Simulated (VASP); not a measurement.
Write the native input for VASP 6.6.1 that does the following.

```yaml
Task: single point
Functional: PBEsol
Potentials_or_basis: VASP PAW PBE potentials, release 64 (Y_sv)
Cutoff: 500 eV
k_mesh: 15 × 15 × 8
Occupations: gaussian, width 0.1 eV
Spin: no spin polarisation
Dipole_correction: no
Further_INCAR_settings: ALGO = Normal; EDIFF = 1e-06; NBANDS = 18
```

The structure of Y lies in POSCAR:

```
Y
1.0
    3.5991554555      0.0000000029      0.0000000000
   -1.7995777302      3.1169600552      0.0000000000
    0.0000000000      0.0000000000      5.5816203890
Y
2
Direct
    0.3333333333      0.6666666667      0.2500000000
    0.6666666667      0.3333333333      0.7500000000
```

The input as run:

INCAR

```
SYSTEM = Y
ALGO     = Normal         ! electronic algorithm
EDIFF    = 1E-6           ! SCF threshold, eV
ENCUT    = 500            ! plane-wave cutoff, eV
GGA      = PS             ! functional
GGA_COMPAT= .FALSE.      
ISIF     = 2              ! what is computed and relaxed
ISMEAR   = 0              ! smearing method
LASPH    = .TRUE.         ! aspherical terms in the spheres
LCHARG   = .TRUE.         ! write CHGCAR
LELF     = .TRUE.         ! ELF
LREAL    = .FALSE.        ! projectors in reciprocal space
LVHAR    = .TRUE.       
LWAVE    = .FALSE.        ! write WAVECAR
NBANDS   = 18             ! bands
NELM     = 120            ! most SCF steps
PREC     = Accurate       ! precision mode
SIGMA    = 0.1            ! smearing width, eV
```

KPOINTS

```
k-points
0
G
  15 15 8
  0 0 0
```

Potentials or basis: VASP PAW PBE potentials, release 64 (Y_sv).

Launch:

```sh
$ cat potpaw_PBE.64/Y_sv/POTCAR > POTCAR
$ mpirun -np 1 vasp_std > vasp.out
```

It gave:

The pressure is -0.1 GPa and the band gap on the k mesh is zero (bands 11 and 12 overlap by 1.59 eV).

Caveat: the PAW data sets were made with another functional, which shifts forces and pressure a little.

Run time: 2.4 min on 1 thread of Intel Xeon 8481C, on a shared host, peak memory 0.28 GiB.
